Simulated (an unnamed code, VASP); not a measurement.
## K2Li2C in VASP and in the unnamed code

```
CELL_PARAMETERS angstrom
4.15057 0.00000 0.00000
0.00000 4.15057 0.00000
0.00000 0.00000 7.52103
ATOMIC_POSITIONS crystal
K 0.00000 0.00000 0.22782
K 0.00000 0.00000 0.77218
Li 0.00000 0.50000 0.50000
Li 0.50000 0.00000 0.50000
C 0.00000 0.00000 0.50000
```

Alike in both runs: task relaxation of cell and atoms; functional PBE; k mesh 4 × 4 × 2; occupations gaussian, width 0.1 eV; no spin polarisation.

|  | VASP | unnamed code |
| --- | --- | --- |
| version | VASP 6.6.1 | unnamed code |
| potentials or method | VASP PAW PBE potentials, release 64 (K_sv, Li_sv, C) | scalar-relativistic, plane waves, PAW |
| plane-wave cutoff (eV) | 600 | 420 |
| valence electrons in the cell | 28 | 28 |

```csv
,VASP,unnamed code,unnamed code less VASP
"gap on the k mesh at the Fermi level, each at its own relaxed structure (eV)",none,none,-
relaxed volume (Å³/atom),33.56,35.24,+1.679
relaxed length of the cell vector where the two differ most in proportion (Å),9.460,9.901,+0.4403
```

A gap of «none» marks a metal or a gap that the smearing closes. One of these differences is far larger than is usual between the two programs; its cause wasn't traced.

The k mesh is coarse, so the values compare programs but aren't converged. Noted on VASP's run: the cutoff is under 1.25 times that of the potentials, so the pressure is a little rough; the volume moved by over 15 %.

How long it took:

|  | VASP | unnamed code |
| --- | --- | --- |
| wall time | not given | 24 s |
| run on | 1 core | 1 thread |
| processor | Intel Xeon Platinum 8488C (Sapphire Rapids) | Arm Neoverse V2 |
| launch command | `mpirun -np 1 vasp_std > vasp.out` | `dft run input.yaml --threads 1 --pin off --max-ram 2560MiB --backend cpu --events-out ev --progress --plain --runs-dir out` |

Each run was timed once on a host shared with other jobs, which can slow it. The unnamed code's time covers its whole relaxation, of 11 steps. The unnamed code was a development build.
